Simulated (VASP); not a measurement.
A run of VASP 6.6.1 is set up as follows.

INCAR

```
SYSTEM = CaB6
PREC = Accurate
ENCUT = 500
EDIFF = 1E-7
ISMEAR = 0
SIGMA = 0.2
LREAL = .FALSE.
LASPH = .TRUE.
NELM = 120
ALGO = Normal
ISIF = 3
LWAVE = .FALSE.
LCHARG = .FALSE.
GGA = PE
IBRION = 2
NSW = 36
EDIFFG = -0.08
GGA_COMPAT = .FALSE.
NELMIN = 4
```

The input KPOINTS:

```
regular mesh
0
G
  4 4 4
  0 0 0
```

File POSCAR:

```
CaB6
1.0
    0.0000000000      3.3279587300      3.3279587300
    3.3279587300      0.0000000000      3.3279587300
    3.3279587300      3.3279587300      0.0000000000
Ca B
1 6
Direct
    0.0000000000      0.0000000000      0.0000000000
    0.5000000000      0.5000000000      0.0000000000
    0.5000000000      0.0000000000      0.5000000000
    0.0000000000      0.0000000000      0.5000000000
    0.0000000000      0.5000000000      0.0000000000
    0.0000000000      0.5000000000      0.5000000000
    0.5000000000      0.0000000000      0.0000000000
```

Potentials or basis: VASP PAW PBE potentials, release 64 (Ca_sv, B).

Command:

```console
$ cat potpaw_PBE.64/Ca_sv/POTCAR potpaw_PBE.64/B/POTCAR > POTCAR
$ mpirun -np 1 vasp_std > vasp.out
```

(1) What does it give for the band gap on the k mesh?

(2) Predict the relaxed volume.

Results:

(1) zero (bands 14 and 15 overlap by 3.24 eV).

(2) 9.78 Å³/atom.

Caveat: the k points lie up to 0.42 Å⁻¹ apart in the final cell, too coarse for converged energies and pressures of a metal.

Run time: the PBE cell relaxation behind this (7 atoms in its input) took 27 s of wall time on one MPI rank of Intel Xeon 8259CL. The host was shared, so the time is rough.
